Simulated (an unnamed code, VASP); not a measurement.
SiNi in VASP and in the unnamed code

Contents of INCAR:

```
PREC = Accurate
ENCUT = 520
EDIFF = 1E-6
ISMEAR = 0
SIGMA = 0.15
LREAL = F
LASPH = T
NELM = 100
ALGO = Normal
ISIF = 2
LWAVE = F
LCHARG = F
GGA = PS
NBANDS = 38
```

File KPOINTS:

```
regular mesh
0
Gamma
  10 10 10
```

File POSCAR:

```
SiNi
1.0
    4.4679769961      0.0000000000      0.0000000000
    0.0000000000      4.4679769961      0.0000000000
    0.0000000000      0.0000000000      4.4679769961
Si Ni
4 4
Direct
    0.8593864902      0.8593864902      0.8593864902
    0.6535354713      0.1535354713      0.3464645287
    0.3464645287      0.6535354713      0.1535354713
    0.1535354713      0.3464645287      0.6535354713
    0.1489904887      0.1489904887      0.1489904887
    0.3510095113      0.8510095113      0.6489904887
    0.6489904887      0.3510095113      0.8510095113
    0.8510095113      0.6489904887      0.3510095113
```

Input for the unnamed code:

```yaml
crystal:
  lattice:
    - [4.4679769961, 0.0, 0.0]
    - [0.0, 4.4679769961, 0.0]
    - [0.0, 0.0, 4.4679769961]
  atoms:
    - { symbol: Si, position: [0.8593864902, 0.8593864902, 0.8593864902] }
    - { symbol: Si, position: [0.6535354713, 0.1535354713, 0.3464645287] }
    - { symbol: Si, position: [0.3464645287, 0.6535354713, 0.1535354713] }
    - { symbol: Si, position: [0.1535354713, 0.3464645287, 0.6535354713] }
    - { symbol: Ni, position: [0.1489904887, 0.1489904887, 0.1489904887] }
    - { symbol: Ni, position: [0.3510095113, 0.8510095113, 0.6489904887] }
    - { symbol: Ni, position: [0.6489904887, 0.3510095113, 0.8510095113] }
    - { symbol: Ni, position: [0.8510095113, 0.6489904887, 0.3510095113] }
basis:
  ecutwfc: 420
kpoints:
  mp_grid: { grid: [10, 10, 10] }
hamiltonian:
  xc: pbesol
scf:
  occupations: { method: gaussian, width: 0.15 }
output:
  forces: true
  stress: true
  eigenvalues: true
```

Alike in both runs: task single point; functional PBEsol; k mesh 10 × 10 × 10; occupations gaussian, width 0.15 eV; no spin polarisation.

|  | VASP | unnamed code |
| --- | --- | --- |
| version | VASP 6.6.1 | unnamed code |
| potentials or method | VASP PAW PBE potentials, release 64 (Si, Ni) | scalar-relativistic, plane waves, PAW |
| plane-wave cutoff (eV) | 520 | 420 |
| valence electrons in the cell | 56 | 88 |

The unnamed code gave:

| Property | Result |
| --- | --- |
| gap on the k mesh at the Fermi level (eV) | none |
| pressure (GPa) | 0.2 |
| traceless stress, the component that is largest in VASP (GPa) | 0.40 |
| rms of the force components (eV/Å) | 0.292 |

**Question.** Which values does VASP return?

**Answer.** gap on the k mesh at the Fermi level (eV): none; pressure (GPa): 0.5; traceless stress, the component that is largest in VASP (GPa): 0.39; rms of the force components (eV/Å): 0.295.

VASP's potentials were made for PBE, not for PBEsol. Atom by atom the forces differ by 0.004 eV/Å (rms over components). A gap of «none» marks a metal or a gap that the smearing closes. VASP's potentials hold 56 valence electrons a cell and the unnamed code's 88, so a difference there can come from the potentials and not from the codes.

How long it took:

|  | VASP | unnamed code |
| --- | --- | --- |
| wall time | not given | 31 s |
| run on | 1 core | 2 threads |
| processor | Intel Xeon 8259CL | Intel Xeon Platinum 8259CL (Skylake/Cascade Lake) |
| launch command | `mpirun -np 1 vasp_std > vasp.out` | `dft run input.yaml --threads 2 --pin off --max-ram 5120MiB --backend cpu --events-out ev --progress --plain --runs-dir out` |

Each run was timed once on a host shared with other jobs, which can slow it. A time includes anything else that the run computed. The unnamed code was a development build. These times show the scale of the cost.
